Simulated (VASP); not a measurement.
Write the native input for VASP 6.6.1 that does the following.

* Task: single point
* Functional: r2SCAN
* Potentials or basis: VASP PAW PBE potentials, release 64 (Ga_d, Mn_pv, Co)
* Cutoff: 580 eV
* k mesh: 5 × 5 × 1, shifted
* Occupations: fermi-dirac, width 0.1 eV
* Spin: no spin polarisation
* Dipole correction: yes
* Further INCAR settings: ALGO = Normal; EDIFF = 1e-06; NBANDS = 32

System: MnGa2Co, a slab with vacuum.

```
Ga Mn Co
1.0
    -4.09972    0.00000    0.00000
     2.09155    3.54498    0.00000
     0.00000    0.00000  -19.54128
Ga Mn Co
2 1 1
Direct
  0.64933 0.43052 0.53247
  0.87473 0.03694 0.43498
  0.33255 0.65743 0.47828
  0.84429 0.98087 0.56502
```

One way to write it, as run:

POSCAR

```
MnGa2Co
1.0
   -4.0997170000      0.0000000000      0.0000000000
    2.0915530000      3.5449840000      0.0000000000
    0.0000000000      0.0000000000    -19.5412797200
Ga Mn Co
2 1 1
Direct
    0.6493260000      0.4305200000      0.5324684400
    0.8747290000      0.0369440000      0.4349766300
    0.3325490000      0.6574250000      0.4782789600
    0.8442910000      0.9808670000      0.5650233700
```

INCAR.step1

```
SYSTEM = MnGa2Co
PREC     = Accurate       ! precision mode
ENCUT    = 580            ! plane-wave cutoff, eV
ISMEAR   = -1             ! smearing method
SIGMA    = 0.1            ! smearing width, eV
LREAL    = .FALSE.        ! projectors in reciprocal space
LASPH    = .TRUE.         ! aspherical terms in the spheres
NELM     = 120            ! most SCF steps
LDIPOL   = .TRUE.       
IDIPOL   = 3            
DIPOL    = 0.5 0.5 0.503
NBANDS   = 32             ! bands
GGA      = PE             ! functional
ALGO     = Normal         ! electronic algorithm
EDIFF    = 1E-5           ! SCF threshold, eV
LWAVE    = .TRUE.         ! write WAVECAR
LCHARG   = .FALSE.        ! write CHGCAR
GGA_COMPAT= .FALSE.      
NELMDL   = -8
```

INCAR.step2

```
SYSTEM = MnGa2Co
PREC     = Accurate       ! precision mode
ENCUT    = 580            ! plane-wave cutoff, eV
EDIFF    = 1E-6           ! SCF threshold, eV
ISMEAR   = -1             ! smearing method
SIGMA    = 0.1            ! smearing width, eV
LREAL    = .FALSE.        ! projectors in reciprocal space
LASPH    = .TRUE.         ! aspherical terms in the spheres
NELM     = 120            ! most SCF steps
ALGO     = Normal         ! electronic algorithm
ISIF     = 2              ! what is computed and relaxed
LWAVE    = .FALSE.        ! write WAVECAR
LCHARG   = .TRUE.         ! write CHGCAR
LDIPOL   = .TRUE.       
IDIPOL   = 3            
DIPOL    = 0.5 0.5 0.503
METAGGA  = R2SCAN         ! meta-GGA
LMIXTAU  = .TRUE.       
LELF     = .TRUE.         ! ELF
LVHAR    = .TRUE.       
LVACPOTAV= .TRUE.       
NBANDS   = 32             ! bands
ISTART   = 1            
GGA_COMPAT= .FALSE.
```

KPOINTS

```
Automatic mesh
0
Gamma
  5 5 1
  0.5 0 0
```

Potentials or basis: VASP PAW PBE potentials, release 64 (Ga_d, Mn_pv, Co).

Run with:

```console
$ cat potpaw_PBE.64/Ga_d/POTCAR potpaw_PBE.64/Mn_pv/POTCAR potpaw_PBE.64/Co/POTCAR > POTCAR
$ cp INCAR.step1 INCAR
$ mpirun -np 1 vasp_std > vasp.out
$ cp INCAR.step2 INCAR
$ mpirun -np 1 vasp_std > vasp.out
```

Results of the run:

| Item | Value |
| --- | --- |
| Largest force | 4.518 eV/Å |
| Band gap on the k mesh | zero (bands 24 and 25 overlap by 0.01 eV) |

Caveat: the PAW data sets were made with another functional, which shifts forces and pressure a little; the run has no spin polarisation.

It used 1000 s of CPU time on 1 thread of Intel Xeon 8481C, with other jobs on the host.
